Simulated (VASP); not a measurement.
A run of VASP 6.6.1:

The input INCAR:

```
SYSTEM = TaC6N
  ALGO = Normal
  EDIFF = 1E-6
  ENCUT = 600
  GGA = PE
  GGA_COMPAT = .False.
  ISIF = 2
  ISMEAR = 0
  LASPH = .True.
  LCHARG = .False.
  LREAL = .False.
  LWAVE = .False.
  NBANDS = 30
  NELM = 120
  PREC = Accurate
  SIGMA = 0.2
```

File KPOINTS:

```
k-points
0
Gamma
  4 4 4
  0 0 0
```

POSCAR

```
TaC6N
1.0
    0.0000000000      3.6809014426      3.6809014426
    3.6809014426      0.0000000000      3.6809014426
    3.6809014426      3.6809014426      0.0000000000
Ta C N
1 6 1
Direct
    0.5000000000      0.5000000000      0.5000000000
    0.7855525910      0.2144474090      0.7855525910
    0.2144474090      0.2144474090      0.7855525910
    0.2144474090      0.7855525910      0.2144474090
    0.2144474090      0.7855525910      0.7855525910
    0.7855525910      0.2144474090      0.2144474090
    0.7855525910      0.7855525910      0.2144474090
    0.0000000000      0.0000000000      0.0000000000
```

Potentials or basis: VASP PAW PBE potentials, release 64 (Ta_pv, C, N).

Command:

```sh
$ cat potpaw_PBE.64/Ta_pv/POTCAR potpaw_PBE.64/C/POTCAR potpaw_PBE.64/N/POTCAR > POTCAR
$ mpirun -np 1 vasp_std > vasp.out
```

Hardware: 1 thread of Intel Xeon 8481C, with other jobs on the host.

Q: How long does it take, and how much memory?

A: It took 48 s on 1 thread of Intel Xeon 8481C, with other jobs on the host, peak memory 0.26 GiB. Counts: scf iterations 16, k points 8.
